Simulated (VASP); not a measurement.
Input of a VASP 6.6.1 run:

INCAR

```
PREC = Accurate ; ENCUT = 520
EDIFF = 1E-6 ; ISMEAR = 0
SIGMA = 0.15 ; LREAL = False
LASPH = True ; NELM = 60
ALGO = Normal ; ISIF = 2
LWAVE = False ; LCHARG = False
GGA = PS ; NBANDS = 20
```

The input KPOINTS:

```
Automatic mesh
0
Gamma
  18 18 10
```

File POSCAR:

```
Ta2N
1.0
    3.2023476157      0.0000000000      0.0000000000
   -1.6011738079      2.7733143870      0.0000000000
    0.0000000000      0.0000000000      4.7247436722
Ta N
2 1
Direct
    0.6666666667      0.3333333333      0.7463700642
    0.3333333333      0.6666666667      0.2536299358
    0.0000000000      0.0000000000      0.0000000000
```

Potentials or basis: VASP PAW PBE potentials, release 64 (Ta_pv, N).

Command:

```bash
$ cat potpaw_PBE.64/Ta_pv/POTCAR potpaw_PBE.64/N/POTCAR > POTCAR
$ mpirun -np 1 vasp_std > vasp.out
```

(1) Estimate the band gap on the k mesh.

(2) Predict the pressure.

(3) What does it give for the largest force?

Results:

(1) zero (an odd number of electrons rules out a gap without spin polarisation).

(2) -14.5 GPa.

(3) 0.666 eV/Å.

Caveat: the stress differs along the axes, from -19 to -6 GPa; the PAW data sets were made with another functional, which shifts forces and pressure a little; spin-orbit coupling is left out, which moves the levels of the heavy elements.

The PBEsol single point behind this (3 atoms in its input) took 67 s (wall time) on one MPI rank of Intel Xeon 6975P-C (Granite Rapids). The host was shared with other jobs.
